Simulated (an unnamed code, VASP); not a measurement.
# One calculation of GaAs, two programs

The input INCAR:

```
  PREC = Accurate
  ENCUT = 520
  EDIFF = 1E-6
  ISMEAR = -1
  SIGMA = 0.05
  LREAL = False
  LASPH = True
  NELM = 100
  ALGO = Normal
  ISIF = 2
  LWAVE = False
  LCHARG = False
  GGA = RE
  IVDW = 13
  NBANDS = 16
```

Contents of KPOINTS:

```
Automatic mesh
0
Gamma
  8 8 8
```

The input POSCAR:

```
GaAs
1.0
    0.0000000000      2.8455714065      2.8455714065
    2.8455714065      0.0000000000      2.8455714065
    2.8455714065      2.8455714065      0.0000000000
As Ga
1 1
Direct
    0.7500000000      0.7500000000      0.7500000000
    0.0000000000      0.0000000000      0.0000000000
```

File input.yaml:

```yaml
crystal:
  lattice:
    - [0.0, 2.8455714065, 2.8455714065]
    - [2.8455714065, 0.0, 2.8455714065]
    - [2.8455714065, 2.8455714065, 0.0]
  atoms:
    - { symbol: As, position: [0.75, 0.75, 0.75] }
    - { symbol: Ga, position: [0.0, 0.0, 0.0] }
hamiltonian:
  xc: revpbe
  pseudopotentials: { kind: paw }
  dispersion: d4
kpoints:
  mp_grid: { grid: [8, 8, 8] }
scf:
  occupations: { method: fermi_dirac, width: 0.05 }
output:
  forces: true
  stress: true
  eigenvalues: true
```

Alike in both runs: task single point; functional revPBE; dispersion D4; k mesh 8 × 8 × 8; occupations fermi-dirac, width 0.05 eV; no spin polarisation.

|  | VASP | unnamed code |
| --- | --- | --- |
| version | VASP 6.6.1 | unnamed code |
| potentials or method | VASP PAW PBE potentials, release 64 (As, Ga_d) | unnamed-code PAW |
| plane-wave cutoff (eV) | 520 | 420 |
| valence electrons in the cell | 18 | 28 |

```tsv
	VASP	unnamed code	unnamed code less VASP
gap on the k mesh at the Fermi level (eV)	0.46	0.46	-0.005
least direct gap on the mesh (eV)	0.46	0.46	-0.005
pressure (GPa)	-1.8	-1.9	-0.13
```

VASP's potentials were made for PBE, not for revPBE. VASP's potentials hold 18 valence electrons a cell and the unnamed code's 28, so a difference there can come from the potentials and not from the codes.

Cost of the runs:

- unnamed code: 1 s of wall time on 2 threads of an Arm Neoverse V2, started by `dft run input.yaml --threads 2 --pin off --max-ram 5120MiB --backend cpu --events-out ev --progress --plain --runs-dir out`.

Each run was timed once on a shared host, so it is rough. A run may also have computed things that aren't shown. The unnamed code was a development build. These times show the scale of the cost.
